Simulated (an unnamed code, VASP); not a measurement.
## Two plane-wave programs on SiW3

Contents of INCAR:

```
PREC = Accurate
ENCUT = 520
EDIFF = 1E-7
ISMEAR = 0
SIGMA = 0.15
LREAL = F
LASPH = T
NELM = 60
ALGO = Fast
ISIF = 2
LWAVE = F
LCHARG = F
GGA = PE
NBANDS = 31
```

Contents of KPOINTS:

```
regular mesh
0
Gamma
  14 14 14
```

POSCAR

```
SiW3
1.0
   -2.6037661906      2.6232944370      2.6232944370
    2.6037661906     -2.5842379442      2.5842379442
    2.6037661906      2.5842379442     -2.5842379442
Si W
1 3
Direct
    0.0000000000      0.0000000000      0.0000000000
    0.5000000000      0.5000000000      0.0000000000
    0.5000000000      0.0000000000      0.5000000000
    0.0000000000      0.5000000000      0.5000000000
```

Input for the unnamed code:

```yaml
crystal:
  lattice:
    - [-2.6037661906, 2.623294437, 2.623294437]
    - [2.6037661906, -2.5842379442, 2.5842379442]
    - [2.6037661906, 2.5842379442, -2.5842379442]
  atoms:
    - { symbol: Si, position: [0.0, 0.0, 0.0] }
    - { symbol: W, position: [0.5, 0.5, 0.0] }
    - { symbol: W, position: [0.5, 0.0, 0.5] }
    - { symbol: W, position: [0.0, 0.5, 0.5] }
basis:
  ecutwfc: 420
kpoints:
  mp_grid: { grid: [14, 14, 14] }
hamiltonian:
  xc: pbe
scf:
  occupations: { method: gaussian, width: 0.15 }
output:
  forces: true
  stress: true
  eigenvalues: true
```

Change from the starting cell: strain +0.0150 x Voigt [0, 0, 0, 1, 0, 0], atoms carried along.

Alike in both runs: task single point; functional PBE; k mesh 14 × 14 × 14; occupations gaussian, width 0.15 eV; no spin polarisation.

```csv
,VASP,unnamed code
version,VASP 6.6.1,unnamed code
potentials or method,"VASP PAW PBE potentials, release 64 (Si, W_sv)","scalar-relativistic, plane waves, PAW"
plane-wave cutoff (eV),520,420
valence electrons in the cell,46,46
```

VASP gave:

| Item | Value |
| --- | --- |
| gap on the k mesh at the Fermi level (eV) | none |
| pressure (GPa) | 0.3 |
| traceless stress, the component that is largest in VASP (GPa) | 1.39 |

Question: What did the unnamed code give for the same quantities?

Answer: gap on the k mesh at the Fermi level (eV): none; pressure (GPa): 0.0; traceless stress, the component that is largest in VASP (GPa): 1.39.

A gap of «none» marks a metal or a gap that the smearing closes.

Neither program's run includes spin-orbit coupling.

Run times:

|  | unnamed code | VASP |
| --- | --- | --- |
| wall time | 33 s | not given |
| run on | 1 thread | 1 core |
| processor | Intel Xeon Platinum 8259CL (Skylake/Cascade Lake) | Intel Xeon 6975P-C (Granite Rapids) |
| launch command | `dft run input.yaml --threads 1 --pin off --max-ram 2560MiB --backend cpu --events-out ev --progress --plain --runs-dir out` | `mpirun -np 1 vasp_std > vasp.out` |

Each time is that of a single run on a host shared with other jobs, which can slow it. A time includes anything else that the run computed. The unnamed code was a development build.
